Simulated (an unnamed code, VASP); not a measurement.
**Two plane-wave programs on InAs**

```
In As
1.0
     4.30474    0.00000    0.00000
    -2.15237    3.72801    0.00000
     0.00000    0.00000   10.54262
In As
3 3
Direct
  0.00000 0.00000 0.99999
  0.66667 0.33333 0.33332
  0.33333 0.66667 0.66665
  0.00000 0.00000 0.25001
  0.66667 0.33333 0.58335
  0.33333 0.66667 0.91668
```

Alike in both runs: functional PBEsol; k mesh 10 × 10 × 4; occupations gaussian, width 0.02 eV; no spin polarisation.

The unnamed code relaxed the structure, and its values are those at the end. VASP's run is a single point on that final structure, the one shown.

|  | VASP | unnamed code |
| --- | --- | --- |
| version | VASP 6.6.1 | unnamed code |
| potentials or method | VASP PAW PBE potentials, release 64 (In_d, As) | scalar-relativistic, plane waves, PAW |
| plane-wave cutoff (eV) | 500 | 420 |
| valence electrons in the cell | 54 | 84 |

|  | VASP | unnamed code | unnamed code less VASP |
| --- | --- | --- | --- |
| pressure (GPa) | 0.1 | 0.0 | -0.10 |

VASP's potentials were made for PBE, not for PBEsol. The functional is the same, so the differences come from potentials, cutoffs and numerics. VASP's potentials hold 54 valence electrons a cell and the unnamed code's 84, so a difference there can come from the potentials and not from the codes. The unnamed code's warnings: structure snapped to symmetry.

How long it took:

- unnamed code: 31 s of wall time on 8 threads of an Arm Neoverse N1, started by `dft run input.yaml --threads 8 --pin off --max-ram 12288MiB --backend cpu --events-out ev --progress --plain --runs-dir out`.

Each run was timed once on a shared host, so it is rough. The unnamed code's time covers its whole relaxation, of 4 steps. The unnamed code was a development build. These times show the scale of the cost.
